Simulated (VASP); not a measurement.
## BeTe: single point with LDA

Crystal: BeTe.

```
Be Te
1.0
     3.29039    0.00000    0.00000
     0.00000    3.29039    0.00000
     0.00000    0.00000    3.29039
Be Te
1 1
Direct
  0.00000 0.00000 0.00000
  0.50000 0.50000 0.50000
```

| Item | Value |
| --- | --- |
| Program | VASP 6.6.1 |
| Task | single point |
| Functional | LDA |
| Potentials or basis | VASP PAW LDA potentials, release 64 (Be, Te) |
| Cutoff | 600 eV |
| k mesh | 6 × 6 × 6 |
| Occupations | gaussian, width 0.05 eV |
| Spin | no spin polarisation |

* Pressure: 0.2 GPa
* Band gap on the k mesh: zero (bands 4 and 5 overlap by 2.76 eV)

Levels at points of the mesh, in eV from the Fermi level:
| k point | band 2 | band 3 | band 4 | band 5 | band 6 | band 7 |
| --- | --- | --- | --- | --- | --- | --- |
| (0.00, 0.00, 0.00) | -1.37 | -1.37 | -1.37 | 0.99 | 3.97 | 3.97 |
| (0.50, 0.00, 0.00) | -8.10 | 0.89 | 0.89 | 3.06 | 3.65 | 3.65 |
| (0.50, 0.50, 0.00) | -6.34 | -6.34 | -2.52 | 2.29 | 5.05 | 6.20 |
| (0.50, 0.50, 0.50) | -4.09 | -4.09 | -4.09 | -0.92 | -0.92 | -0.92 |

It took 7.8 s on 1 thread of Intel(R) Xeon(R) Platinum 8259CL CPU @ 2.50GHz (Skylake/Cascade Lake), with other jobs on the host, peak memory 0.14 GiB.

Caveat: spin-orbit coupling is left out, which moves the levels of the heavy elements.
